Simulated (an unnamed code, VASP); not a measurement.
## Two plane-wave programs on Pt

POSCAR

```
Pt
1.0
    0.0000000000      1.9609000000      1.9609000000
    1.9609000000      0.0000000000      1.9609000000
    1.9609000000      1.9609000000      0.0000000000
Pt
1
Direct
    0.0000000000      0.0000000000      0.0000000000
```

The input INCAR.step1:

```
ALGO = All
EDIFF = 1E-5
ENCUT = 450
GGA = PE
GGA_COMPAT = F
ISEARCH = 1
ISIF = 2
ISMEAR = -1
KPAR = 4
LASPH = T
LCHARG = F
LREAL = F
LWAVE = T
NBANDS = 11
NELM = 300
PREC = Accurate
SIGMA = 0.05
```

INCAR.step2

```
AEXX = 0.25
ALGO = All
EDIFF = 1E-6
ENCUT = 450
GGA = PE
GGA_COMPAT = F
ISEARCH = 1
ISIF = 2
ISMEAR = -1
ISTART = 1
KPAR = 4
LASPH = T
LCHARG = F
LHFCALC = T
LREAL = F
LWAVE = F
NBANDS = 11
NELM = 300
PREC = Accurate
PRECFOCK = Normal
SIGMA = 0.05
```

The input KPOINTS:

```
k-points
0
Gamma
  6 6 6
```

File input.yaml:

```yaml
crystal:
  lattice:
    - [0.0, 1.9609, 1.9609]
    - [1.9609, 0.0, 1.9609]
    - [1.9609, 1.9609, 0.0]
  atoms:
    - { symbol: Pt, position: [0.0, 0.0, 0.0] }
hamiltonian:
  xc: pbe0
  pseudopotentials: { kind: paw }
kpoints:
  mp_grid: { grid: [6, 6, 6] }
scf:
  occupations: { method: fermi_dirac, width: 0.05 }
output:
  forces: true
  stress: true
  eigenvalues: true
  write_density: true
  write_potential: true
  elf: true
  volumetric_format: npy
```

Alike in both runs: task single point; functional PBE0; k mesh 6 × 6 × 6; occupations fermi-dirac, width 0.05 eV; no spin polarisation.

```csv
,VASP,unnamed code
version,VASP 6.6.1,unnamed code
potentials or method,"VASP PAW PBE potentials, release 64 (Pt)",unnamed-code PAW
plane-wave cutoff (eV),450,420
valence electrons in the cell,10,18
```

The unnamed code gave:

| Property | Result |
| --- | --- |
| gap on the k mesh at the Fermi level (eV) | none |
| pressure (GPa) | -2.2 |

Which values does VASP return?

gap on the k mesh at the Fermi level (eV): none; pressure (GPa): -2.1.

A gap of «none» marks a metal or a gap that the smearing closes. VASP's potentials hold 10 valence electrons a cell and the unnamed code's 18, so a difference there can come from the potentials and not from the codes.

The k mesh is coarse, so the values compare programs but aren't converged. Spin-orbit coupling is off throughout.

How long it took:

|  | VASP | unnamed code |
| --- | --- | --- |
| wall time | not given | 6.5 s |
| run on | 4 cores (one MPI rank each) | 2 threads |
| processor | Intel Xeon Platinum 8259CL (Skylake/Cascade Lake) | Arm Neoverse V1 |
| launch command | `mpirun -np 4 vasp_std > vasp.out` | `dft run input.yaml --threads 2 --pin off --max-ram 5632MiB --backend cpu --events-out ev --progress --plain --runs-dir out` |

Each run was timed once on a host shared with other jobs, which can slow it. A time includes anything else that the run computed. The unnamed code was a development build.
